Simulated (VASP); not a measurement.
A run of VASP 6.6.1 is set up as follows.

The input INCAR:

```
SYSTEM = TaC
ALGO     = Normal         ! electronic algorithm
EDIFF    = 1E-6           ! SCF threshold, eV
ENCUT    = 600            ! plane-wave cutoff, eV
GGA      = PS             ! functional
GGA_COMPAT= .False.      
ISIF     = 2              ! what is computed and relaxed
ISMEAR   = -1             ! smearing method
LASPH    = .True.         ! aspherical terms in the spheres
LCHARG   = .True.         ! write CHGCAR
LELF     = .True.         ! ELF
LREAL    = .False.        ! projectors in reciprocal space
LVHAR    = .True.       
LWAVE    = .False.        ! write WAVECAR
NBANDS   = 14             ! bands
NELM     = 120            ! most SCF steps
PREC     = Accurate       ! precision mode
SIGMA    = 0.1            ! smearing width, eV
```

The input KPOINTS:

```
k-points
0
Gamma
  11 11 11
  0 0 0
```

The input POSCAR:

```
TaC
1.0
    0.0000000000      2.2230000000      2.2230000000
    2.2230000000      0.0000000000      2.2230000000
    2.2230000000      2.2230000000      0.0000000000
Ta C
1 1
Direct
    0.0000000000      0.0000000000      0.0000000000
    0.5000000000      0.5000000000      0.5000000000
```

Potentials or basis: VASP PAW PBE potentials, release 64 (Ta_pv, C).

Command:

```bash
$ cat potpaw_PBE.64/Ta_pv/POTCAR potpaw_PBE.64/C/POTCAR > POTCAR
$ mpirun -np 1 vasp_std > vasp.out
```

(1) Estimate the pressure.

(2) What does it give for the band gap on the k mesh?

Answers

(1) -0.6 GPa.

(2) zero (an odd number of electrons rules out a gap without spin polarisation).

Caveat: the PAW data sets were made with another functional, which shifts forces and pressure a little; spin-orbit coupling is left out, which moves the levels of the heavy elements; an odd number of electrons without spin polarisation forces a metal; a magnetic or distorted state may lie lower.

The PBEsol single point behind this (2 atoms in its input) took 23 s (wall time) on one MPI rank of Intel Xeon Platinum 8259CL (Skylake/Cascade Lake). The host was shared with other jobs, which can slow a run.
